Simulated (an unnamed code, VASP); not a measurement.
One calculation of TaN, two programs

```
CELL_PARAMETERS angstrom
2.60043 -4.50407 0.00000
-5.20086 0.00000 0.00000
0.00000 0.00000 -5.81771
ATOMIC_POSITIONS crystal
Ta 0.33333 0.66667 0.25000
Ta 0.33333 0.66667 0.75000
Ta 0.66667 0.33333 0.25000
Ta 0.66667 0.33333 0.75000
Ta 0.00000 0.00000 0.50000
Ta 0.00000 0.00000 0.00000
N 0.00000 0.60765 0.50000
N 0.00000 0.60765 0.00000
N 0.39235 0.39235 0.50000
N 0.39235 0.39235 0.00000
N 0.60765 0.00000 0.50000
N 0.60765 0.00000 0.00000
```

Alike in both runs: functional r2SCAN; k mesh 6 × 6 × 6; occupations gaussian, width 0.1 eV; no spin polarisation.

The unnamed code relaxed the structure, and its values are those at the end. VASP's run is a single point on that final structure, the one shown.

```csv
,VASP,unnamed code
version,VASP 6.6.1,unnamed code
potentials or method,"VASP PAW PBE potentials, release 64 (Ta_sv_GW, N)","scalar-relativistic, plane waves, PAW"
plane-wave cutoff (eV),770,500
valence electrons in the cell,108,108
```

VASP gave:

| Property | Result |
| --- | --- |
| gap on the k mesh at the Fermi level (eV) | none |
| pressure (GPa) | 0.2 |
| rms of the force components (eV/Å) | 0.007 |

Q: What did the unnamed code give for the same quantities?

A: gap on the k mesh at the Fermi level (eV): none; pressure (GPa): 0.0; rms of the force components (eV/Å): 0.001.

VASP's potentials were made for PBE, not for r2SCAN. A gap of «none» marks a metal or a gap that the smearing closes. With one functional, cell and mesh, what is left measures potentials, basis and numerics.

Spin-orbit coupling is off throughout.

Run times:

- unnamed code: 90 s of wall time on 2 threads of an AMD EPYC 7R43 (Zen 3), started by `dft run input.yaml --threads 2 --pin off --max-ram 5120MiB --backend cpu --events-out ev --progress --plain --runs-dir out`.

Each run was timed once on a shared host, so it is rough. The unnamed code's time covers its whole relaxation, of 4 steps. The unnamed code was a development build. These times show the scale of the cost.
